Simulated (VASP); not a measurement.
A run of VASP 6.6.1 is set up as follows.

INCAR

```
SYSTEM = La2O3
ALGO     = Normal         ! electronic algorithm
EDIFF    = 1E-6           ! SCF threshold, eV
ENCUT    = 600            ! plane-wave cutoff, eV
GGA      = CA             ! functional
GGA_COMPAT= .FALSE.      
ISIF     = 2              ! what is computed and relaxed
ISMEAR   = 0              ! smearing method
LASPH    = .TRUE.         ! aspherical terms in the spheres
LCHARG   = .FALSE.        ! write CHGCAR
LMAXMIX  = 6              ! l up to which the mixer works
LREAL    = .FALSE.        ! projectors in reciprocal space
LWAVE    = .FALSE.        ! write WAVECAR
NBANDS   = 28             ! bands
NELM     = 200            ! most SCF steps
PREC     = Accurate       ! precision mode
SIGMA    = 0.02           ! smearing width, eV
```

File KPOINTS:

```
k-points
0
G
  9 9 4
  0 0 0
```

Contents of POSCAR:

```
La2O3
1.0
    3.8830421610      0.0000000000      0.0000000000
   -1.9415210805      3.3628131554      0.0000000000
    0.0000000000      0.0000000000      5.9509209219
La O
2 3
Direct
    0.3333333333      0.6666666667      0.2439838130
    0.6666666667      0.3333333333      0.7560161870
    0.0000000000      0.0000000000      0.0000000000
    0.3333333333      0.6666666667      0.6465902740
    0.6666666667      0.3333333333      0.3534097260
```

Potentials or basis: VASP PAW LDA potentials, release 64 (La, O).

Launch:

```console
$ cat potpaw_LDA.64/La/POTCAR potpaw_LDA.64/O/POTCAR > POTCAR
$ mpirun -np 1 vasp_std > vasp.out
```

**Question.** Predict the largest force.

**Answer.** 0.009 eV/Å.

**Question.** Estimate the band gap on the k mesh.

**Answer.** 3.75 eV (least direct gap 3.80 eV).

Forces in eV/Å, atoms in the order of the input:
```
La   0.000  0.000 -0.009
La   0.000  0.000  0.009
O    0.000  0.000  0.000
O    0.000  0.000  0.000
O    0.000  0.000  0.000
```

Caveat: spin-orbit coupling is left out, which moves the levels of the heavy elements. A k mesh can miss the band edges.

The LDA single point behind this (5 atoms in its input) needed 2.1 min on one MPI rank of Intel Xeon 8481C. The host was shared with other jobs, which can slow a run.
